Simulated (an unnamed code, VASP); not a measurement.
## GaP: VASP beside the unnamed code

```xyz
4
Lattice="3.8811 0.0000 0.0000 -1.9405 3.3611 0.0000 0.0000 0.0000 18.2908" Properties=species:S:1:pos:R:3 pbc="T T T"
Ga    0.0000    2.2408    4.8954
Ga    1.9405    1.1204    9.1708
P     1.9405    1.1204    4.5000
P     3.8811    0.0000    8.7754
```

Alike in both runs: task single point; functional PBE; dispersion D3(BJ); k mesh 9 × 9 × 1; occupations gaussian, width 0.05 eV; no spin polarisation.

|  | VASP | unnamed code |
| --- | --- | --- |
| version | VASP 6.6.1 | unnamed code |
| potentials or method | VASP PAW PBE potentials, release 64 (Ga_d, P), cutoff 400 eV | scalar-relativistic, plane waves, PAW |
| valence electrons in the cell | 36 | 36 |

The unnamed code gave:

| Property | Result |
| --- | --- |
| gap on the k mesh at the Fermi level (eV) | 1.15 |
| least direct gap on the mesh (eV) | 1.54 |
| rms of the force components (eV/Å) | 0.036 |

**Question.** What did VASP give for the same quantities?

**Answer.** gap on the k mesh at the Fermi level (eV): 1.17; least direct gap on the mesh (eV): 1.55; rms of the force components (eV/Å): 0.037.

Run times:

|  | VASP | unnamed code |
| --- | --- | --- |
| wall time | not given | 2.1 s |
| run on | 1 core | 4 threads |
| processor | Intel Xeon 6975P-C (Granite Rapids) | Arm Neoverse V1 |
| launch command | `mpirun -np 1 vasp_std > vasp.out` | `dft run input.yaml --threads 4 --pin off --max-ram 12288MiB --backend cpu --events-out ev --progress --plain --runs-dir out` |

Each run was timed once on a shared host, so it is rough. A time includes anything else that the run computed. The unnamed code was a development build. These times show the scale of the cost.
